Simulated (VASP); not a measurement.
Crystal: BaTe.

```
Ba Te
1.0
     0.00000    3.91416    3.91416
     3.91416    0.00000    3.91416
     3.91416    3.91416    0.00000
Ba Te
1 1
Cartesian
  0.0000 0.0000 0.0000
  1.9571 1.9571 1.9571
```

Program: VASP 6.6.1. Alike in all runs: task single point; no spin polarisation; cell as given; smearing gaussian 0.01 eV.

Problem. Order these runs on this cell by their band gap on the k mesh, lowest first.
A. level LDA; potentials or basis VASP PAW LDA potentials, release 64 (Ba_sv, Te); k mesh 4 × 4 × 4; cutoff (eV) 500
B. level PBE; potentials or basis VASP PAW PBE potentials, release 64 (Ba_sv, Te); k mesh 6 × 6 × 6; cutoff (eV) 500
C. level r2SCAN; potentials or basis VASP PAW PBE potentials, release 64 (Ba_sv, Te); k mesh 2 × 2 × 2; cutoff (eV) 550

Solution. A (2.31 eV), B (2.58 eV), C (2.93 eV).

Caveats: some runs use coarse meshes; spin-orbit coupling is left out, which moves the levels of the heavy elements.

A k mesh can miss the band edges.

Wall-clock times with 2 atoms in the input: LDA single point, 26 s; PBE single point, 49 s; r2SCAN single point, 2 min. They ran on one MPI rank of Intel Xeon 8259CL. Launch command: `mpirun -np 1 vasp_std > vasp.out`. Each time covers all that its run computed. The hosts were shared with other jobs.
